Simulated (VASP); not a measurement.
# Ru12Cl in VASP: single point with PBE

Aim: the single point of Ru12Cl with PBE.

Everything below comes from runs of VASP 6.6.1. Logs are shortened: lines on timing, memory, paths and dates and some standing lists are left out, and cuts for length are marked.

## 1. The cell of the first run

The cell holds a slab with vacuum, 13 atoms: a = 5.400 Å, b = 5.400 Å, c = 17.277 Å, α = 90.00°, β = 90.00°, γ = 60.00°.

## 2. Single point, PBE

INCAR reads:

```
SYSTEM = Ru12Cl
PREC = Accurate
ENCUT = 520
EDIFF = 1E-6
ISMEAR = 0
SIGMA = 0.1
LREAL = .FALSE.
LASPH = .TRUE.
NELM = 80
ALGO = Normal
ISIF = 2
LWAVE = .FALSE.
LCHARG = .FALSE.
GGA = PE
NBANDS = 100
```

KPOINTS reads:

```
Automatic mesh
0
G
  4 4 1
  0 0 0
```

POSCAR reads:

```
Ru12Cl
1.0
    5.4000000000      0.0000000000      0.0000000000
    2.7000000000      4.6765370000      0.0000000000
    0.0000000000      0.0000000000     17.2768000000
Ru Cl
12 1
Direct
    0.0000000000      0.0000000000      0.0578810891
    0.5000000000      0.0000000000      0.0578810891
    0.0000000535      0.4999998931      0.0578810891
    0.5000000535      0.4999998931      0.0578810891
   -0.1676893135      0.3339612196      0.1779336451
    0.3337304727      0.3339616473      0.1779372916
   -0.1667596282      0.8335892563      0.1795322629
    0.3338224051      0.8323674120      0.1779791397
    0.0017156976      0.0016952715      0.2984175889
    0.4966266358      0.0016619135      0.2984177047
    0.0015710316      0.4968171961      0.2984042184
    0.5000940977      0.4998303232      0.2973338234
    1.1671775553      0.1658915561      0.4120876551
```

Potentials or basis: VASP PAW PBE potentials, release 64 (Ru_pv, Cl).

Command:

```console
$ cat potpaw_PBE.64/Ru_pv/POTCAR potpaw_PBE.64/Cl/POTCAR > POTCAR
$ mpirun -np 1 vasp_std > vasp.out
```

OUTCAR:

```text
SYSTEM = Ru12Cl
   PREC = Accurate
   ENCUT = 520
   EDIFF = 1E-6
   ISMEAR = 0
   LREAL = .FALSE.
   LASPH = .TRUE.
   NELM = 80
   ISIF = 2
   GGA = PE

 ion  position               nearest neighbor table
   1  0.000  0.000  0.058-   5 2.60   8 2.60   7 2.62   4 2.70   3 2.70   2 2.70   2 2.70   3 2.70
                             4 2.70
   2  0.500  0.000  0.058-   6 2.60   8 2.60   7 2.62   3 2.70   4 2.70   1 2.70   1 2.70   4 2.70
                             3 2.70
   3  0.000  0.500  0.058-   5 2.60   6 2.60   7 2.62   2 2.70   1 2.70   4 2.70   4 2.70   1 2.70
                             2 2.70
   4  0.500  0.500  0.058-   5 2.59   6 2.59   8 2.59   1 2.70   2 2.70   3 2.70   3 2.70   2 2.70
                             1 2.70
   5  0.832  0.334  0.178-  12 2.58   4 2.59   3 2.60   1 2.60  11 2.60   9 2.60   8 2.69   6 2.69
                             7 2.70   7 2.70   6 2.71   8 2.71
   6  0.334  0.334  0.178-  12 2.58   4 2.59   3 2.60   2 2.60  11 2.60  10 2.60   8 2.69   5 2.69
                             7 2.70   7 2.70   5 2.71   8 2.71
   7  0.833  0.834  0.180-   9 2.59  10 2.59  11 2.59   1 2.62   2 2.62   3 2.62   5 2.70   6 2.70
                             8 2.70   8 2.70   6 2.70   5 2.70
   8  0.334  0.832  0.178-  12 2.58   4 2.59  10 2.60   9 2.60   2 2.60   1 2.60   5 2.69   6 2.69
                             7 2.70   7 2.70   6 2.71   5 2.71
   9  0.002  0.002  0.298-  13 2.50   7 2.59   8 2.60   5 2.60  10 2.67  11 2.67  12 2.70  12 2.70
                            11 2.73  10 2.73
  10  0.497  0.002  0.298-  13 2.50   7 2.59   8 2.60   6 2.60   9 2.67  11 2.67  12 2.70  12 2.70
                            11 2.73   9 2.73
  11  0.002  0.497  0.298-  13 2.50   7 2.59   5 2.60   6 2.60   9 2.67  10 2.67  12 2.70  12 2.70
                            10 2.73   9 2.73
  12  0.500  0.500  0.297-   6 2.58   5 2.58   8 2.58   9 2.70  10 2.70  11 2.70  11 2.70  10 2.70
                             9 2.70
  13  0.167  0.166  0.412-  10 2.50   9 2.50  11 2.50

  LATTYP: Found a hexagonal cell.
 ALAT       =     5.3999998437
 C/A-ratio  =     3.1994075000

  Lattice vectors:

 A1 = (  -2.7000000000,  -4.6765370000,   0.0000000000)
 A2 = (   5.4000000000,   0.0000000000,   0.0000000000)
 A3 = (   0.0000000000,   0.0000000000,  17.2768000000)

Analysis of symmetry for initial positions (statically):
=====================================================================
 Subroutine PRICEL returns:
 Original cell was already a primitive cell.

 Routine SETGRP: Setting up the symmetry group for a
 hexagonal supercell.

 Subroutine GETGRP returns: Found  1 space group operations
 (whereof  1 operations were pure point group operations)
 out of a pool of 24 trial point group operations.

The static configuration has the point symmetry C_1 .

Analysis of symmetry for dynamics (positions and initial velocities):
=====================================================================
 Subroutine PRICEL returns:
 Original cell was already a primitive cell.

 Routine SETGRP: Setting up the symmetry group for a
 hexagonal supercell.

 Subroutine GETGRP returns: Found  1 space group operations
 (whereof  1 operations were pure point group operations)
 out of a pool of 24 trial point group operations.

The dynamic configuration has the point symmetry C_1 .

 Subroutine INISYM returns: Found  1 space group operations
 (whereof  1 operations are pure point group operations),
 and found     1 'primitive' translations

----------------------------------------------------------------------------------------

                                     Primitive cell

  volume of cell :     436.2962

  direct lattice vectors                    reciprocal lattice vectors
     5.400000000  0.000000000  0.000000000     0.185185185 -0.106916721  0.000000000
     2.700000000  4.676537000  0.000000000     0.000000000  0.213833441  0.000000000
     0.000000000  0.000000000 17.276800000     0.000000000  0.000000000  0.057881089

  length of vectors
     5.400000000  5.399999844 17.276800000     0.213833435  0.213833441  0.057881089

  position of ions in fractional coordinates (direct lattice)
     0.000000000  0.000000000  0.057881089
[... 40 lines left out ...]
     0.046296296 -0.026729180  0.000000000     0.250000000  0.000000000  0.000000000
     0.000000000  0.053458360  0.000000000     0.000000000  0.250000000  0.000000000
     0.000000000  0.000000000  0.057881089     0.000000000  0.000000000  1.000000000

  Length of vectors
     0.053458359  0.053458360  0.057881089

  Shift w.r.t. Gamma in fractional coordinates (k-lattice)
     0.000000000  0.000000000  0.000000000

 Subroutine IBZKPT returns following result:
 ===========================================

 Found     10 irreducible k-points:

 Following reciprocal coordinates:
            Coordinates               Weight
  0.000000  0.000000  0.000000      1.000000
  0.250000  0.000000  0.000000      2.000000
  0.250000  0.250000  0.000000      2.000000
  0.000000  0.250000  0.000000      2.000000
  0.500000  0.000000  0.000000      1.000000
  0.500000  0.500000  0.000000      1.000000
  0.000000  0.500000  0.000000      1.000000
  0.500000  0.250000  0.000000      2.000000
  0.250000  0.500000  0.000000      2.000000
 -0.250000  0.250000  0.000000      2.000000
   k-points           NKPTS =     10   k-points in BZ     NKDIM =     10   number of bands    NBANDS=    100
   number of dos      NEDOS =    301   number of ions     NIONS =     13
   total plane-waves  NPLWV = 204800
   dimension x,y,z NGX =    40 NGY =   40 NGZ =  128
   dimension x,y,z NGXF=    80 NGYF=   80 NGZF=  256
   ions per type =              12   1
   NGX,Y,Z   is equivalent  to a cutoff of  12.31, 12.31, 12.32 a.u.
   NGXF,Y,Z  is equivalent  to a cutoff of  24.63, 24.63, 24.63 a.u.
 SYSTEM =  Ru12Cl
   PREC   = accura    normal or accurate (medium, high low for compatibility)
   ISTART =      0    job   : 0-new  1-cont  2-samecut
   ICHARG =      2    charge: 1-file 2-atom 10-const
   ISPIN  =      1    spin polarized calculation?
   LNONCOLLINEAR =      F non collinear calculations
   LSORBIT =      F    spin-orbit coupling
   LASPH  =      T    aspherical Exc in radial PAW
   ENCUT  =  520.0 eV  38.22 Ry    6.18 a.u.  10.04 10.04 32.12*2*pi/ulx,y,z
   NELM   =     80;   NELMIN=  2; NELMDL= -5     # of ELM steps
   EDIFF  = 0.1E-05   stopping-criterion for ELM
   LREAL  =      F    real-space projection
   EDIFFG = 0.1E-04   stopping-criterion for IOM
   NSW    =      0    number of steps for IOM
   IBRION =     -1    ionic relax: 0-MD 1-quasi-New 2-CG
   NFREE  =      0    steps in history (QN), initial steepest desc. (CG)
   ISIF   =      2    stress and relaxation
   ISYM   =      2    0-nonsym 1-usesym 2-fastsym
   POTIM  = 0.5000    time-step for ionic-motion
   TEBEG  =    0.0;   TEEND  =   0.0 temperature during run
   PSTRESS=    0.0 pullay stress
   NELECT =     175.0000    total number of electrons
   NUPDOWN=      -1.0000    fix difference up-down
   EMIN   =  10.00;   EMAX   =-10.00  energy-range for DOS
   EFERMI =   0.00;   METHOD = LEGACY
   ISMEAR =     0;   SIGMA  =   0.10  broadening in eV -4-tet -1-fermi 0-gaus
   EFERMI_NEDOS =   21; number of points for ismear=-14 and -15
   IALGO  =     38    algorithm
   IMIX   =      4    mixing-type and parameters
     AMIX     =   0.40;   BMIX     =  1.00
     AMIX_MAG =   1.60;   BMIX_MAG =  1.00
  volume/ion in A,a.u.               =      33.56       226.48
  Fermi-wavevector in a.u.,A,eV,Ry     =   1.207333  2.281528 19.832569  1.457653
  Thomas-Fermi vector in A             =   2.342974
   LORBIT       =      0    0 simple, 1 ext, 2 COOP (PROOUT), +10 PAW based schemes
   GGA     = PE    functional components
   LHFCALC =     F    Hartree Fock is set to
   AEXX    =    0.0000 exact exchange contribution
   IVDW    =     0    specifies the selected vdW correction
   LEPSILON=     F    determine dielectric tensor
   LRPA    =     F    only Hartree local field effects (RPA)
 non-spin polarized calculation
 Gauss-broadening in eV      SIGMA  =   0.10
  energy-cutoff  :      520.00
  volume of cell :      436.30
 maximum number of plane-waves:     11792
   NGX = 21   NGY = 21   NGZ = 65

 number of electron     174.9999974 magnetization

 Free energy of the ion-electron system (eV)
  ---------------------------------------------------
  ext. energy  EPLUGINS =         0.00000000
  ---------------------------------------------------
  free energy    TOTEN  =      -106.90845011 eV

  energy without entropy =     -106.84427024  energy(sigma->0) =     -106.87636017

 E-fermi :   2.1104     XC(G=0):  -6.7595

 val. band max:        2.0752972136   @ k =  -0.2500   0.2500   0.0000
 cond. band min:       2.1788735984   @ k =   0.2500   0.0000   0.0000
 fundamental gap:      0.1035763848
 Fermi energy:         2.1104037386

 k-point     1 :       0.0000    0.0000    0.0000
  band No.  band energies     occupation
      1     -41.6695      2.00000
      2     -41.6289      2.00000
      3     -41.6288      2.00000
      4     -41.5493      2.00000
      5     -41.3954      2.00000
      6     -41.3953      2.00000
[... 1009 lines left out ...]
     98       3.1545      0.00000
     99       3.2650      0.00000
 [bands above 99 left out]

------------------------ aborting loop because EDIFF is reached ----------------------------------------

  FORCE on cell =-STRESS in cart. coord.  units (eV):
  Direction    XX          YY          ZZ          XY          YZ          ZX
  --------------------------------------------------------------------------------------
  -------------------------------------------------------------------------------------
  Total       -2.4507673     -2.4907221     -0.0184965      0.0012485      0.0222452     -0.0034543
  in kB       -8.9997662     -9.1464890     -0.0679231      0.0045846      0.0816892     -0.0126849
  external PRESSURE =      -6.0713928 kB  Pullay stress =       0.0000000 kB

 VOLUME and BASIS-vectors are now :
 -----------------------------------------------------------------------------
  energy-cutoff  :      520.00
  volume of cell :      436.30
      direct lattice vectors                 reciprocal lattice vectors
     5.400000000  0.000000000  0.000000000     0.185185185 -0.106916721  0.000000000
     2.700000000  4.676537000  0.000000000     0.000000000  0.213833441  0.000000000
     0.000000000  0.000000000 17.276800000     0.000000000  0.000000000  0.057881089

 POSITION                                       TOTAL-FORCE (eV/Angst)
 -----------------------------------------------------------------------------------
      0.00000      0.00000      1.00000        -0.023031     -0.011830      0.003517
      2.70000      0.00000      1.00000         0.024084     -0.012100      0.004694
      1.35000      2.33827      1.00000         0.000190      0.034236      0.001282
      4.05000      2.33827      1.00000        -0.000049      0.002005     -0.069914
      5.39617      1.56178      3.07412         0.009347     -0.012075      0.005973
      2.70384      1.56178      3.07419        -0.009231     -0.012927      0.004986
      6.75019      3.89831      3.10174        -0.002478     -0.014692      0.027560
      4.05003      3.89260      3.07491         0.000488      0.011667     -0.005339
      0.01384      0.00793      5.15570        -0.000339      0.001128      0.009359
      2.68627      0.00777      5.15570         0.001006      0.002435      0.008423
      1.34989      2.32338      5.15547         0.001628     -0.002694      0.014130
      4.05005      2.33748      5.13698        -0.000459      0.006914      0.011287
      1.35067      0.77580      7.11956        -0.001156      0.007934     -0.015959
 -----------------------------------------------------------------------------------
    total drift:                               -0.000017     -0.000135      0.000097

  FREE ENERGIE OF THE ION-ELECTRON SYSTEM (eV)
  ---------------------------------------------------
  free  energy   TOTEN  =      -106.9084501076 eV

  energy  without entropy=     -106.8442702417  energy(sigma->0) =     -106.87636017
```

Run time: 33 min. Hardware: 1 thread of AMD EPYC 7R43 (Zen 3), shared host; peak memory 0.6 GiB.

Results:

```yaml
Free_energy: -106.9085 eV
Largest_force: 0.070 eV/Å
Band_gap_on_the_k_mesh: zero (an odd number of electrons rules out a gap without spin polarisation)
```

Forces on the atoms (eV/Å):
```
Ru  -0.023 -0.012  0.004
Ru   0.024 -0.012  0.005
Ru   0.000  0.034  0.001
Ru   0.000  0.002 -0.070
Ru   0.009 -0.012  0.006
Ru  -0.009 -0.013  0.005
Ru  -0.002 -0.015  0.028
Ru   0.000  0.012 -0.005
Ru   0.000  0.001  0.009
Ru   0.001  0.002  0.008
Ru   0.002 -0.003  0.014
Ru   0.000  0.007  0.011
Cl  -0.001  0.008 -0.016
```

Caveat: there is no dipole correction, which matters where the two faces differ.

The gap in the log of VASP goes by the Fermi energy; the results here count the filled bands.